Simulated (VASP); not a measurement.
# Ni (Fd-3m) in VASP: notebook

Runs on Ni. Level: BLYP. Tasks: single point.

Everything below comes from runs of VASP 6.6.1. Logs are shortened: lines on timing, memory, paths and dates and some standing lists are left out, and cuts for length are marked.

## (1) The cell of the first run

It takes space group Fd-3m (No. 227, cubic). Conventional cell: a = 4.970 Å, b = 4.970 Å, c = 4.970 Å, α = 90.00°, β = 90.00°, γ = 90.00°. Ni (site symmetry -43m) has 4 Ni at 2.15 Å within 2.8 Å.

This isn't the form of Ni at room conditions, which is fcc.

## (2) Single point, BLYP (15.34 Å³/atom)

INCAR reads:

```
PREC     = Accurate       # precision mode
ENCUT    = 520            # plane-wave cutoff, eV
EDIFF    = 1E-6           # SCF threshold, eV
ISMEAR   = -1             # smearing method
SIGMA    = 0.1            # smearing width, eV
LREAL    = F              # projectors in reciprocal space
LASPH    = T              # aspherical terms in the spheres
NELM     = 60             # most SCF steps
ALGO     = Normal         # electronic algorithm
ISIF     = 2              # what is computed and relaxed
LWAVE    = F              # write WAVECAR
LCHARG   = T              # write CHGCAR
GGA      = B5             # functional
ALDAX    = 1.0          
AGGAX    = 1.0          
AGGAC    = 1.0          
ALDAC    = 0.0          
LELF     = T              # ELF
LVHAR    = T            
NBANDS   = 17             # bands
```

KPOINTS reads:

```
regular mesh
0
Gamma
  12 12 12
```

POSCAR reads:

```
Ni
1.0
    0.0000000000      2.4848462745      2.4848462745
    2.4848462745      0.0000000000      2.4848462745
    2.4848462745      2.4848462745      0.0000000000
Ni
2
Direct
    0.1250000000      0.1250000000      0.1250000000
    0.8750000000      0.8750000000      0.8750000000
```

Potentials or basis: VASP PAW PBE potentials, release 64 (Ni).

Command:

```bash
cat potpaw_PBE.64/Ni/POTCAR > POTCAR
mpirun -np 1 vasp_std > vasp.out
```

OUTCAR:

```text
PREC = Accurate
   ENCUT = 520
   EDIFF = 1E-6
   ISMEAR = -1
   LREAL = F
   LASPH = T
   NELM = 60
   ISIF = 2
   GGA = B5

 ion  position               nearest neighbor table
   1  0.125  0.125  0.125-   2 2.15   2 2.15   2 2.15   2 2.15
   2  0.875  0.875  0.875-   1 2.15   1 2.15   1 2.15   1 2.15

  LATTYP: Found a face centered cubic cell.
 ALAT       =     4.9696925490

  Lattice vectors:

 A1 = (   0.0000000000,   2.4848462745,   2.4848462745)
 A2 = (   2.4848462745,   0.0000000000,   2.4848462745)
 A3 = (   2.4848462745,   2.4848462745,   0.0000000000)

Analysis of symmetry for initial positions (statically):
=====================================================================
 Subroutine PRICEL returns:
 Original cell was already a primitive cell.

 Routine SETGRP: Setting up the symmetry group for a
 face centered cubic supercell.

 Subroutine GETGRP returns: Found 48 space group operations
 (whereof 12 operations were pure point group operations)
 out of a pool of 48 trial point group operations.

The static configuration has the point symmetry D_3d.
 The point group associated with its full space group is O_h .

Analysis of symmetry for dynamics (positions and initial velocities):
=====================================================================
 Subroutine PRICEL returns:
 Original cell was already a primitive cell.

 Routine SETGRP: Setting up the symmetry group for a
 face centered cubic supercell.

 Subroutine GETGRP returns: Found 48 space group operations
 (whereof 12 operations were pure point group operations)
 out of a pool of 48 trial point group operations.

The dynamic configuration has the point symmetry D_3d.
 The point group associated with its full space group is O_h .

 Subroutine INISYM returns: Found 48 space group operations
 (whereof 12 operations are pure point group operations),
 and found     1 'primitive' translations

----------------------------------------------------------------------------------------

                                     Primitive cell

  volume of cell :      30.6852

  direct lattice vectors                    reciprocal lattice vectors
     0.000000000  2.484846275  2.484846275    -0.201219691  0.201219691  0.201219691
     2.484846275  0.000000000  2.484846275     0.201219691 -0.201219691  0.201219691
     2.484846275  2.484846275  0.000000000     0.201219691  0.201219691 -0.201219691

  length of vectors
     3.514103302  3.514103302  3.514103302     0.348522729  0.348522729  0.348522729

  position of ions in fractional coordinates (direct lattice)
     0.125000000  0.125000000  0.125000000
     0.875000000  0.875000000  0.875000000

  ion indices of the primitive-cell ions
   primitive index   ion index
                 1           1
                 2           2

----------------------------------------------------------------------------------------

 KPOINTS: regular mesh

Automatic generation of k-mesh.
 Grid dimensions read from file:
 generate k-points for:   12   12   12

 Generating k-lattice:

  Cartesian coordinates                     Fractional coordinates (reciprocal lattice)
    -0.016768308  0.016768308  0.016768308     0.083333333  0.000000000  0.000000000
     0.016768308 -0.016768308  0.016768308     0.000000000  0.083333333  0.000000000
     0.016768308  0.016768308 -0.016768308     0.000000000  0.000000000  0.083333333

  Length of vectors
     0.029043561  0.029043561  0.029043561

  Shift w.r.t. Gamma in fractional coordinates (k-lattice)
     0.000000000  0.000000000  0.000000000

 Subroutine IBZKPT returns following result:
 ===========================================

 Found     72 irreducible k-points:

 Following reciprocal coordinates:
            Coordinates               Weight
  0.000000  0.000000  0.000000      1.000000
  0.083333  0.000000  0.000000      8.000000
  0.166667  0.000000  0.000000      8.000000
  0.250000  0.000000  0.000000      8.000000
  0.333333  0.000000  0.000000      8.000000
  0.416667  0.000000  0.000000      8.000000
[... 16 lines left out ...]
  0.500000  0.166667  0.000000     24.000000
 -0.416667  0.166667  0.000000     24.000000
 [... further k-points ...]
   k-points           NKPTS =     72   k-points in BZ     NKDIM =     72   number of bands    NBANDS=     17
   number of dos      NEDOS =    301   number of ions     NIONS =      2
   total plane-waves  NPLWV =  21952
   dimension x,y,z NGX =    28 NGY =   28 NGZ =   28
   dimension x,y,z NGXF=    56 NGYF=   56 NGZF=   56
   ions per type =               2
   NGX,Y,Z   is equivalent  to a cutoff of  13.25, 13.25, 13.25 a.u.
   NGXF,Y,Z  is equivalent  to a cutoff of  26.49, 26.49, 26.49 a.u.
 SYSTEM =  unknown system
   PREC   = accura    normal or accurate (medium, high low for compatibility)
   ISTART =      0    job   : 0-new  1-cont  2-samecut
   ICHARG =      2    charge: 1-file 2-atom 10-const
   ISPIN  =      1    spin polarized calculation?
   LNONCOLLINEAR =      F non collinear calculations
   LSORBIT =      F    spin-orbit coupling
   LASPH  =      T    aspherical Exc in radial PAW
   ENCUT  =  520.0 eV  38.22 Ry    6.18 a.u.   6.53  6.53  6.53*2*pi/ulx,y,z
   NELM   =     60;   NELMIN=  2; NELMDL= -5     # of ELM steps
   EDIFF  = 0.1E-05   stopping-criterion for ELM
   LREAL  =      F    real-space projection
   EDIFFG = 0.1E-04   stopping-criterion for IOM
   NSW    =      0    number of steps for IOM
   IBRION =     -1    ionic relax: 0-MD 1-quasi-New 2-CG
   NFREE  =      0    steps in history (QN), initial steepest desc. (CG)
   ISIF   =      2    stress and relaxation
   ISYM   =      2    0-nonsym 1-usesym 2-fastsym
   POTIM  = 0.5000    time-step for ionic-motion
   TEBEG  =    0.0;   TEEND  =   0.0 temperature during run
   PSTRESS=    0.0 pullay stress
   NELECT =      20.0000    total number of electrons
   NUPDOWN=      -1.0000    fix difference up-down
   EMIN   =  10.00;   EMAX   =-10.00  energy-range for DOS
   EFERMI =   0.00;   METHOD = LEGACY
   ISMEAR =    -1;   SIGMA  =   0.10  broadening in eV -4-tet -1-fermi 0-gaus
   EFERMI_NEDOS =   21; number of points for ismear=-14 and -15
   IALGO  =     38    algorithm
   IMIX   =      4    mixing-type and parameters
     AMIX     =   0.40;   BMIX     =  1.00
     AMIX_MAG =   1.60;   BMIX_MAG =  1.00
  volume/ion in A,a.u.               =      15.34       103.54
  Fermi-wavevector in a.u.,A,eV,Ry     =   1.419413  2.682301 27.412093  2.014732
  Thomas-Fermi vector in A             =   2.540436
   LORBIT       =      0    0 simple, 1 ext, 2 COOP (PROOUT), +10 PAW based schemes
   GGA     = B5    functional components
   LHFCALC =     F    Hartree Fock is set to
   AEXX    =    0.0000 exact exchange contribution
   IVDW    =     0    specifies the selected vdW correction
   LEPSILON=     F    determine dielectric tensor
   LRPA    =     F    only Hartree local field effects (RPA)
 non-spin polarized calculation
  energy-cutoff  :      520.00
  volume of cell :       30.69
 maximum number of plane-waves:       869
 NGX is ok and might be reduce to    28
   NGX = 13   NGY = 13   NGZ = 13

 number of electron      20.0000015 magnetization

 Free energy of the ion-electron system (eV)
  ---------------------------------------------------
  ext. energy  EPLUGINS =         0.00000000
  ---------------------------------------------------
  free energy    TOTEN  =        -7.29256908 eV

  energy without entropy =       -7.09040337  energy(sigma->0) =       -7.19148623

 E-fermi :   5.7389     XC(G=0): -10.4345

 val. band max:        5.7371221182   @ k =  -0.3333   0.3333   0.0000
 cond. band min:       5.7435454935   @ k =   0.2500   0.1667   0.0833
 fundamental gap:      0.0064233753
 Fermi energy:         5.7388615312

 k-point     1 :       0.0000    0.0000    0.0000
  band No.  band energies     occupation
      1      -0.9315      2.00000
      2       2.8624      2.00000
      3       2.8624      2.00000
      4       2.9599      2.00000
      5       2.9599      2.00000
      6       2.9599      2.00000
[... 9 lines left out ...]
     16      18.8399      0.00000
     17      18.8400      0.00000

 k-point     2 :       0.0833    0.0000    0.0000
  band No.  band energies     occupation
      1      -0.8003      2.00000
      2       2.7819      2.00000
      3       2.7819      2.00000
      4       2.9653      2.00000
      5       3.0679      2.00000
      6       3.0679      2.00000
[... 9 lines left out ...]
     16      19.7558      0.00000
     17      19.8349      0.00000

 k-point     3 :       0.1667    0.0000    0.0000
  band No.  band energies     occupation
      1      -0.4145      2.00000
      2       2.7146      2.00000
      3       2.7146      2.00000
      4       2.9862      2.00000
      5       3.1994      2.00000
      6       3.1994      2.00000
[... 9 lines left out ...]
     16      20.6184      0.00000
     17      20.6184      0.00000

 k-point     4 :       0.2500    0.0000    0.0000
  band No.  band energies     occupation
      1       0.1971      2.00000
      2       2.7032      2.00000
      3       2.7032      2.00000
      4       3.0305      2.00000
      5       3.2647      2.00000
      6       3.2647      2.00000
[... 9 lines left out ...]
     16      20.3771      0.00000
     17      20.3772      0.00000
[... 343 lines left out ...]
      1       1.6094      2.00000
      2       2.4480      2.00000
      3       2.9889      2.00000
      4       2.9903      2.00000
      5       3.2377      2.00000
      6       3.4672      2.00000
[... 9 lines left out ...]
     16      21.0824      0.00000
     17      22.1372      0.00000

 k-point    23 :       0.5000    0.1667    0.0000
  band No.  band energies     occupation
      1       2.2058      2.00000
      2       2.4807      2.00000
      3       2.9108      2.00000
      4       2.9336      2.00000
      5       3.3023      2.00000
      6       3.3891      2.00000
[... 9 lines left out ...]
     16      21.4748      0.00000
     17      22.0880      0.00000

 k-point    24 :      -0.4167    0.1667    0.0000
  band No.  band energies     occupation
      1       2.2574      2.00000
      2       2.6215      2.00000
      3       2.7844      2.00000
      4       2.9237      2.00000
      5       3.2798      2.00000
      6       3.4159      2.00000
[... 9 lines left out ...]
     16      21.0026      0.00000
     17      22.0196      0.00000

 [... further k-points ...]

------------------------ aborting loop because EDIFF is reached ----------------------------------------

  FORCE on cell =-STRESS in cart. coord.  units (eV):
  Direction    XX          YY          ZZ          XY          YZ          ZX
  --------------------------------------------------------------------------------------
  -------------------------------------------------------------------------------------
  Total        2.5641801      2.5641801      2.5641801     -0.0000000     -0.0000000     -0.0000000
  in kB      133.8845728    133.8845728    133.8845728     -0.0000000     -0.0000000     -0.0000000
  external PRESSURE =     133.8845728 kB  Pullay stress =       0.0000000 kB

 VOLUME and BASIS-vectors are now :
 -----------------------------------------------------------------------------
  energy-cutoff  :      520.00
  volume of cell :       30.69
      direct lattice vectors                 reciprocal lattice vectors
     0.000000000  2.484846275  2.484846275    -0.201219691  0.201219691  0.201219691
     2.484846275  0.000000000  2.484846275     0.201219691 -0.201219691  0.201219691
     2.484846275  2.484846275  0.000000000     0.201219691  0.201219691 -0.201219691

 POSITION                                       TOTAL-FORCE (eV/Angst)
 -----------------------------------------------------------------------------------
      0.62121      0.62121      0.62121        -0.000000     -0.000000     -0.000000
      4.34848      4.34848      4.34848         0.000000      0.000000      0.000000
 -----------------------------------------------------------------------------------
    total drift:                                0.000000      0.000000     -0.000000

  FREE ENERGIE OF THE ION-ELECTRON SYSTEM (eV)
  ---------------------------------------------------
  free  energy   TOTEN  =        -7.2925690803 eV

  energy  without entropy=       -7.0904033736  energy(sigma->0) =       -7.19148623
```

Run time: 59 s. Hardware: 1 thread of Intel Xeon 8259CL, shared host; peak memory 0.17 GiB.

Results:

```yaml
Free_energy: -7.2926 eV
Pressure: 13.4 GPa
Band_gap_on_the_k_mesh: zero (bands 10 and 11 overlap by 0.33 eV)
```

Caveat: the cell stands under pressure; the PAW data sets were made with another functional, which shifts forces and pressure a little; the run has no spin polarisation. Spin polarisation is off, so any magnetic state and its effect on volume and gap are missing.

## (3) Single point, BLYP (18.83 Å³/atom)

This run uses another cell than the first one, of 18.83 Å³/atom.

INCAR reads:

```
AGGAC = 1.0
AGGAX = 1.0
ALDAC = 0.0
ALDAX = 1.0
ALGO = Normal
EDIFF = 1E-6
ENCUT = 520
GGA = B5
ISIF = 2
ISMEAR = -1
LASPH = True
LCHARG = False
LREAL = False
LWAVE = False
NBANDS = 17
NELM = 60
PREC = Accurate
SIGMA = 0.1
```

KPOINTS reads:

```
k-points
0
Gamma
  12 12 12
```

POSCAR reads:

```
Ni
1.0
    0.0000000000      2.6603976404      2.6603976404
    2.6603976404      0.0000000000      2.6603976404
    2.6603976404      2.6603976404      0.0000000000
Ni
2
Direct
    0.1250000000      0.1250000000      0.1250000000
    0.8750000000      0.8750000000      0.8750000000
```

Potentials or basis: VASP PAW PBE potentials, release 64 (Ni).

Command:

```bash
cat potpaw_PBE.64/Ni/POTCAR > POTCAR
mpirun -np 1 vasp_std > vasp.out
```

Wall time 85 s (1 thread of Intel Xeon 8259CL, shared host); peak memory 0.17 GiB.

Results (log left out):

```yaml
Free_energy: -7.4065 eV
Pressure: -4.8 GPa
Band_gap_on_the_k_mesh: zero (bands 10 and 11 overlap by 0.25 eV)
```

Levels at points of the mesh, in eV from the Fermi level:
```csv
k point,band 8,band 9,band 10,band 11,band 12,band 13
"(0.00, 0.00, 0.00)",-0.90,-0.90,-0.10,-0.10,10.82,10.82
"(0.50, 0.00, 0.00)",-0.63,-0.63,-0.21,-0.21,0.73,7.95
"(0.50, 0.50, 0.00)",-1.08,-0.10,-0.10,1.24,1.24,4.44
```

Caveat: the cell stands under tension; the PAW data sets were made with another functional, which shifts forces and pressure a little; the run has no spin polarisation. Spin polarisation is off, so any magnetic state and its effect on volume and gap are missing.

## (4) Single point, BLYP (19.53 Å³/atom)

This run uses another cell than the first one, of 19.53 Å³/atom.

INCAR reads:

```
SYSTEM = Ni
AGGAC = 1.0 ; AGGAX = 1.0
ALDAC = 0.0 ; ALDAX = 1.0
ALGO = Normal ; EDIFF = 1E-6
ENCUT = 520 ; GGA = B5
ISIF = 2 ; ISMEAR = -1
LASPH = .True. ; LCHARG = .False.
LREAL = .False. ; LWAVE = .False.
NBANDS = 17 ; NELM = 60
PREC = Accurate ; SIGMA = 0.1
```

KPOINTS reads:

```
k-points
0
Gamma
  12 12 12
  0 0 0
```

POSCAR reads:

```
Ni
1.0
    0.0000000000      2.6928447119      2.6928447119
    2.6928447119      0.0000000000      2.6928447119
    2.6928447119      2.6928447119      0.0000000000
Ni
2
Direct
    0.1250000000      0.1250000000      0.1250000000
    0.8750000000      0.8750000000      0.8750000000
```

Command:

```bash
cat potpaw_PBE.64/Ni/POTCAR > POTCAR
mpirun -np 1 vasp_std > vasp.out
```

Run time: 83 s. Hardware: 1 thread of Intel Xeon 8259CL, shared host; peak memory 0.18 GiB.

It converged, with:

```
Free energy            : -7.3577 eV
Pressure               : -6.4 GPa
Band gap on the k mesh : zero (bands 10 and 11 overlap by 0.24 eV)
```

Levels at points of the mesh, in eV from the Fermi level:
```tsv
k point	band 6	band 7	band 8	band 9	band 10	band 11	band 12	band 13	band 14	band 15
(0.00, 0.00, 0.00)	-2.04	-0.86	-0.86	-0.86	-0.10	-0.10	10.52	10.52	10.52	11.29
(0.50, 0.00, 0.00)	-1.94	-0.72	-0.61	-0.61	-0.20	-0.20	0.69	7.75	7.75	11.89
(0.50, 0.50, 0.00)	-1.70	-1.03	-1.03	-0.10	-0.10	1.20	1.20	4.38	4.38	8.84
```

Caveat: the cell stands under tension; the PAW data sets were made with another functional, which shifts forces and pressure a little; the run has no spin polarisation. Spin polarisation is off, so any magnetic state and its effect on volume and gap are missing.

## (5) Overview

| cell | gap on the mesh (eV) | pressure (GPa) |
| --- | --- | --- |
| a = 3.514 Å, angles 60.0°, 2 atoms | none | 13.4 |
| a = 3.762 Å, angles 60.0°, 2 atoms | none | -4.8 |
| a = 3.808 Å, angles 60.0°, 2 atoms | none | -6.4 |

Alike in all rows: task single point; level BLYP; potentials or basis VASP PAW PBE potentials, release 64 (Ni); no spin polarisation; k mesh 12 × 12 × 12; cutoff (eV) 520; smearing fermi-dirac 0.1 eV.

Caveats: the PAW data sets were made with another functional, which shifts forces and pressure a little; the run has no spin polarisation; the cell stands under tension (at least some runs); the cell stands under pressure (at least some runs).

Absolute energies hang on the potentials; compare differences alone.
